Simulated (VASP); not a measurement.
Set up this calculation in VASP 6.6.1, as the native input.

| Item | Value |
| --- | --- |
| Task | single point |
| Functional | PBEsol |
| Potentials or basis | VASP PAW PBE potentials, release 64 (Nb_sv) |
| Cutoff | 500 eV |
| k mesh | 18 × 18 × 18 |
| Occupations | gaussian, width 0.1 eV |
| Spin | no spin polarisation |
| Dipole correction | no |
| Further INCAR settings | ALGO = Normal; EDIFF = 1e-06; NBANDS = 12 |

The structure of Nb lies in POSCAR:

```
Nb
1.0
   -1.6362040432      1.6362040432      1.6362040432
    1.6362040432     -1.6362040432      1.6362040432
    1.6362040432      1.6362040432     -1.6362040432
Nb
1
Direct
    0.0000000000      0.0000000000      0.0000000000
```

One way to write it, as run:

INCAR

```
SYSTEM = Nb
ALGO = Normal
EDIFF = 1E-6
ENCUT = 500
GGA = PS
GGA_COMPAT = .FALSE.
ISIF = 2
ISMEAR = 0
LASPH = .TRUE.
LCHARG = .FALSE.
LREAL = .FALSE.
LWAVE = .FALSE.
NBANDS = 12
NELM = 120
PREC = Accurate
SIGMA = 0.1
```

KPOINTS

```
k-points
0
G
  18 18 18
  0 0 0
```

Potentials or basis: VASP PAW PBE potentials, release 64 (Nb_sv).

The run is started by

```bash
$ cat potpaw_PBE.64/Nb_sv/POTCAR > POTCAR
$ mpirun -np 1 vasp_std > vasp.out
```

Results of the run:

* Pressure: -0.4 GPa
* Band gap on the k mesh: zero (an odd number of electrons rules out a gap without spin polarisation)

Caveat: the PAW data sets were made with another functional, which shifts forces and pressure a little.

Run time: 34 s on 1 thread of Intel Xeon 8481C, on a shared host, peak memory 0.16 GiB.
